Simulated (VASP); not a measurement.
The system is SiRu.

```xyz
2
Lattice="2.9545 0.0000 0.0000 0.0000 2.9545 0.0000 0.0000 0.0000 2.9545" Properties=species:S:1:pos:R:3 pbc="T T T"
Ru    0.0000    0.0000    0.0000
Si    1.4772    1.4772    1.4772
```

This cell differs from its parent crystal: volume scaled by 1.04.

Base run:

* Program: VASP 6.6.1
* Functional: LDA
* Potentials or basis: VASP PAW LDA potentials, release 64 (Ru_pv, Si)
* Cutoff: 500 eV
* k mesh: 9 × 9 × 9
* Occupations: fermi-dirac, width 0.05 eV
* Spin: no spin polarisation

Its results: band gap on the k mesh zero (band 9 reaches 12.87 eV, above the bottom of band 10 at 12.60 eV); pressure -15.0 GPa.

The run is repeated on the same cell with these changes: functional from LDA to PBE; potentials or basis from VASP PAW LDA potentials, release 64 (Ru_pv, Si) to VASP PAW PBE potentials, release 64 (Ru_pv, Si). What comes out?

Band gap on the k mesh zero (band 9 reaches 12.99 eV, above the bottom of band 10 at 12.70 eV); pressure -4.5 GPa.

Wall-clock times with 2 atoms in the input: PBE single point, 4.9 s on one MPI rank of Intel Xeon 6975P-C (Granite Rapids); LDA single point, 13 s on one MPI rank of AMD EPYC 7R43 (Zen 3). Launch command: `mpirun -np 1 vasp_std > vasp.out`. This isn't a like-for-like benchmark. The hosts were shared, so the times are rough.
